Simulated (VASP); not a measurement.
SiC, 2 atoms in the cell. It takes space group I-4m2 (No. 119, tetragonal). The conventional cell has a = 3.050 Å, b = 3.050 Å, c = 4.394 Å, α = 90.00°, β = 90.00°, γ = 90.00°. Within 2.5 Å of Si (site symmetry -4m2) lie 4 C at 1.88 Å. Within 2.5 Å of C (site symmetry -4m2) lie 4 Si at 1.88 Å.  This cell differs from its parent crystal: strained cell.

```yaml
Program: VASP 6.6.1
Task: relaxation of the atoms
Functional: LDA
Potentials_or_basis: VASP PAW LDA potentials, release 64 (Si, C)
Cutoff: 520 eV
k_mesh: 10 × 10 × 10
Occupations: gaussian, width 0.02 eV
Spin: no spin polarisation
Dipole_correction: no
Further_INCAR_settings: ALGO = Normal; EDIFF = 1e-07; IBRION = 2; EDIFFG = -0.002; NSW = 60
```

Potentials or basis: VASP PAW LDA potentials, release 64 (Si, C).

Run with:

```console
$ cat potpaw_LDA.64/Si/POTCAR potpaw_LDA.64/C/POTCAR > POTCAR
$ mpirun -np 1 vasp_std > vasp.out
```

Hardware: 1 thread of Intel Xeon 8481C, on a shared host.

Problem. How long does it take, and how much memory?

Solution. Wall time 19 s on 1 thread of Intel Xeon 8481C (shared host), peak memory 0.13 GiB. Counts: scf iterations 13, k points 102, ion steps 1.
